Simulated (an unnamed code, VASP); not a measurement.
# WS2 in VASP and in the unnamed code

```
W S
1.0
     3.22800    0.00000    0.00000
    -1.61400    2.79553    0.00000
     0.00000    0.00000   13.02661
W S
2 4
Direct
  0.33333 0.66667 0.25000
  0.66667 0.33333 0.75000
  0.33333 0.66667 0.63968
  0.66667 0.33333 0.13968
  0.33333 0.66667 0.86032
  0.66667 0.33333 0.36032
```

Alike in both runs: task single point; functional PBEsol; k mesh 12 × 12 × 2; occupations gaussian, width 0.05 eV; no spin polarisation.

|  | VASP | unnamed code |
| --- | --- | --- |
| version | VASP 6.6.1 | unnamed code |
| potentials or method | VASP PAW PBE potentials, release 64 (W_sv, S) | scalar-relativistic, plane waves, PAW |
| plane-wave cutoff (eV) | 520 | 420 |
| valence electrons in the cell | 52 | 52 |

```csv
,VASP,unnamed code,unnamed code less VASP
gap on the k mesh at the Fermi level (eV),0.15,0.13,-0.019
least direct gap on the mesh (eV),1.32,1.32,-0.003
pressure (GPa),6.3,6.2,-0.09
"traceless stress, the component that is largest in VASP (GPa)",11.59,11.57,-0.019
rms of the force components (eV/Å),1.102,1.093,-0.0093
```

VASP's potentials were made for PBE, not for PBEsol, and the unnamed code warns of the same on its side. Atom by atom the forces differ by 0.009 eV/Å (rms over components). With one functional, cell and mesh, what is left measures potentials, basis and numerics.

Neither program's run includes spin-orbit coupling.

Time and hardware:

- unnamed code: 11 s of wall time on 2 threads of an Arm Neoverse N1, started by `dft run input.yaml --threads 2 --pin off --max-ram 4096MiB --backend cpu --events-out ev --progress --plain --runs-dir out`.

Each run was timed once on a host shared with other jobs, which can slow it. A time includes anything else that the run computed. The unnamed code was a development build. These times show the scale of the cost.
